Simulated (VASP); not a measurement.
**ZrS (zincblende type): single point with PBE**

Crystal: ZrS (zincblende type).

```xyz
2
Lattice="0.0000 2.1174 2.1174 2.1174 0.0000 2.1174 2.1174 2.1174 0.0000" Properties=species:S:1:pos:R:3 pbc="T T T"
Zr    0.0000    0.0000    0.0000
S     1.0587    1.0587    1.0587
```

This cell differs from its parent crystal: volume scaled by 0.4.

```
Program                : VASP 6.6.1
Task                   : single point
Functional             : PBE
Potentials or basis    : VASP PAW PBE potentials, release 64 (Zr_sv, S)
Cutoff                 : 520 eV
k mesh                 : 13 × 13 × 13
Occupations            : fermi-dirac, width 0.05 eV
Spin                   : no spin polarisation
Dipole correction      : no
Further INCAR settings : ALGO = Normal; EDIFF = 1e-07; NBANDS = 16
```

```json
{"Pressure": "452.1 GPa", "Band gap on the k mesh": "zero (band 9 reaches 21.19 eV, above the bottom of band 10 at 18.26 eV)"}
```

Levels at points of the mesh, in eV from the Fermi level:
| k point | band 6 | band 7 | band 8 | band 9 | band 10 | band 11 | band 12 | band 13 |
| --- | --- | --- | --- | --- | --- | --- | --- | --- |
| (0.00, 0.00, 0.00) | -8.36 | -8.36 | -8.36 | -0.41 | -0.41 | 3.60 | 7.63 | 7.63 |

It took 25 s on 1 thread of Intel(R) Xeon(R) Platinum 8488C (Sapphire Rapids) (shared host), peak memory 0.15 GiB.
